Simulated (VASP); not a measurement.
The system is LiF.

```
CELL_PARAMETERS angstrom
3.09297 0.00000 0.00000
-1.54649 2.67859 0.00000
0.00000 0.00000 9.64137
ATOMIC_POSITIONS crystal
Li 0.00000 0.00000 0.00000
Li 0.33333 0.66667 0.25000
Li 0.66667 0.33333 0.50000
Li 0.33333 0.66667 0.75000
F 0.00000 0.00000 0.18750
F 0.33333 0.66667 0.43750
F 0.66667 0.33333 0.68750
F 0.33333 0.66667 0.93750
```

```yaml
Program: VASP 6.6.1
Task: relaxation of cell and atoms
Functional: PBEsol
Potentials_or_basis: VASP PAW PBE potentials, release 64 (Li_sv, F)
Cutoff: 600 eV
k_mesh: 9 × 9 × 3
Occupations: gaussian, width 0.02 eV
Spin: no spin polarisation
```

At the start: pressure 0.1 GPa; volume 9.98 Å³/atom.

Where does the relaxation end?

Over 10 steps the energy falls by 4.0 meV/atom and the volume is 9.97 Å³/atom (-0.1 %); space group P6_3mc (No. 186, to 0.1 Å) before and after.

The path:
| step | energy change (eV) | largest force (eV/Å) | pressure (GPa) | volume (Å³) |
| --- | --- | --- | --- | --- |
| 1 | 0.0000 | 0.2720 | 0.12 | 79.88 |
| 2 | -0.0264 | 0.0983 | -0.11 | 79.96 |
| 3 | -0.0310 | 0.0297 | -0.18 | 80.01 |
| 4 | -0.0310 | 0.0263 | -0.18 | 80.01 |
| 5 | -0.0313 | 0.0181 | -0.08 | 79.86 |
| 6 | -0.0314 | 0.0097 | 0.08 | 79.63 |
| 7 | -0.0315 | 0.0102 | 0.06 | 79.67 |
| 8 | -0.0317 | 0.0118 | -0.02 | 79.78 |
| 9 | -0.0317 | 0.0121 | -0.02 | 79.80 |
| 10 | -0.0317 | 0.0016 | -0.01 | 79.78 |

Final structure:
```
Li F
1.0
     3.06213    0.00000    0.00000
    -1.53107    2.65188    0.00000
     0.00000    0.00000    9.82448
Li F
4 4
Cartesian
  0.0000 0.0000 9.8173
  0.0000 1.7679 2.4379
  1.5311 0.8840 4.9051
  0.0000 1.7679 7.3501
  0.0000 0.0000 1.8529
  0.0000 1.7679 4.3128
  1.5311 0.8840 6.7652
  0.0000 1.7679 9.2250
```

Caveat: the cutoff is under 1.25 times the usual one of these potentials, so pressure, stress and relaxed cells hold a basis-set (Pulay) error; the PAW data sets were made with another functional, which shifts forces and pressure a little.

A run of the PBEsol cell relaxation behind this (8 atoms in its input) needed 3.4 min on one MPI rank of Intel Xeon 6975P-C (Granite Rapids). The command was `mpirun -np 1 vasp_std > vasp.out`. The host was shared with other jobs.
